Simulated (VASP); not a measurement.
Write the native input for VASP 6.6.1 that does the following.

```yaml
Task: single point
Functional: r2SCAN
Potentials_or_basis: VASP PAW PBE potentials, release 64 (Ta_pv, N)
Cutoff: 520 eV
k_mesh: 18 × 18 × 10
Occupations: gaussian, width 0.1 eV
Spin: no spin polarisation
Dipole_correction: no
Further_INCAR_settings: ALGO = Normal; EDIFF = 1e-06; NBANDS = 24
```

The system is TaN.

```
CELL_PARAMETERS angstrom
3.18148 0.00000 0.00000
-1.59074 2.75524 0.00000
0.00000 0.00000 6.01753
ATOMIC_POSITIONS crystal
Ta 0.33333 0.66667 0.02926
Ta 0.66667 0.33333 0.52926
N 0.33333 0.66667 0.35574
N 0.66667 0.33333 0.85574
```

This cell differs from its parent crystal: biaxial strain in the a-b plane: +1.5 %, then relaxed in part.

These files were run (other wordings do the same):

POSCAR

```
TaN
1.0
    3.1814757656      0.0000000000      0.0000000000
   -1.5907378828      2.7552388346      0.0000000000
    0.0000000000      0.0000000000      6.0175347819
Ta N
2 2
Direct
    0.3333333333      0.6666666667      0.0292612513
    0.6666666667      0.3333333333      0.5292612513
    0.3333333333      0.6666666667      0.3557387487
    0.6666666667      0.3333333333      0.8557387487
```

INCAR.step1

```
PREC = Accurate
ENCUT = 520
ISMEAR = 0
SIGMA = 0.1
LREAL = False
LASPH = True
NELM = 100
NBANDS = 24
GGA = PE
ALGO = Normal
EDIFF = 1E-4
LWAVE = True
LCHARG = False
```

INCAR.step2

```
PREC = Accurate
ENCUT = 520
EDIFF = 1E-6
ISMEAR = 0
SIGMA = 0.1
LREAL = False
LASPH = True
NELM = 100
ALGO = Normal
ISIF = 2
LWAVE = False
LCHARG = True
METAGGA = R2SCAN
LMIXTAU = True
LELF = True
LVHAR = True
NBANDS = 24
ISTART = 1
```

KPOINTS

```
Automatic mesh
0
Gamma
  18 18 10
```

Potentials or basis: VASP PAW PBE potentials, release 64 (Ta_pv, N).

Run with:

```bash
$ cat potpaw_PBE.64/Ta_pv/POTCAR potpaw_PBE.64/N/POTCAR > POTCAR
$ cp INCAR.step1 INCAR
$ mpirun -np 1 vasp_std > vasp.out
$ cp INCAR.step2 INCAR
$ mpirun -np 1 vasp_std > vasp.out
```

Results of the run:

| Property | Result |
| --- | --- |
| Pressure | -2.3 GPa |
| Largest force | 0.040 eV/Å |
| Band gap on the k mesh | zero (bands 16 and 17 overlap by 0.46 eV) |

Caveat: the cell differs from its parent crystal (biaxial strain in the a-b plane: +1.5 %, then relaxed in part); the stress differs along the axes, from -4 to 2 GPa; the PAW data sets were made with another functional, which shifts forces and pressure a little; spin-orbit coupling is left out, which moves the levels of the heavy elements.

It took 16 min on 1 thread of Intel Xeon 8259CL, with other jobs on the host, peak memory 0.36 GiB.
